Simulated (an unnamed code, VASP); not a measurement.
**BaAuS: VASP beside the unnamed code**

```xyz
6
Lattice="3.1420 3.9126 0.0000 3.1420 -3.9126 0.0000 0.0000 0.0000 -6.4993" Properties=species:S:1:pos:R:3 pbc="T T T"
Ba    3.1420   -0.9938   -4.8745
Ba    3.1420    0.9938   -1.6248
Au    0.0000    0.0000    0.0000
Au    0.0000    0.0000   -3.2497
S     3.1420    2.2849   -4.8745
S     3.1420   -2.2849   -1.6248
```

Alike in both runs: task relaxation of cell and atoms; functional PBE; k mesh 4 × 4 × 3; no spin polarisation.

|  | VASP | unnamed code |
| --- | --- | --- |
| version | VASP 6.6.1 | unnamed code |
| potentials or method | VASP PAW PBE potentials, release 64 (Ba_sv, Au, S), cutoff 500 eV | PAW plane waves |
| occupations | fermi-dirac, width 0.1 eV | fermi-dirac |
| valence electrons in the cell | 54 | 70 |

The unnamed code gave:

* gap on the k mesh at the Fermi level, each at its own relaxed structure (eV): none
* relaxed volume (Å³/atom): 27.69
* relaxed length of the cell vector where the two differ most (Å): 5.888

Problem. What did VASP give for the same quantities?

Solution. gap on the k mesh at the Fermi level, each at its own relaxed structure (eV): none; relaxed volume (Å³/atom): 27.98; relaxed length of the cell vector where the two differ most (Å): 5.923.

A gap of «none» marks a metal or a gap that the smearing closes. VASP's potentials hold 54 valence electrons a cell and the unnamed code's 70, so a difference there can come from the potentials and not from the codes.

Spin-orbit coupling is off throughout.

Time and hardware:

- unnamed code: 144 s of wall time on 1 thread of an Arm Neoverse V1, started by `dft run input.yaml --threads 1 --pin off --max-ram 2560MiB --backend cpu --events-out ev --progress --plain --runs-dir out`.

Each run was timed once on a host shared with other jobs, which can slow it. The unnamed code's time covers its whole relaxation, of 14 steps. The unnamed code was a development build. These times show the scale of the cost.
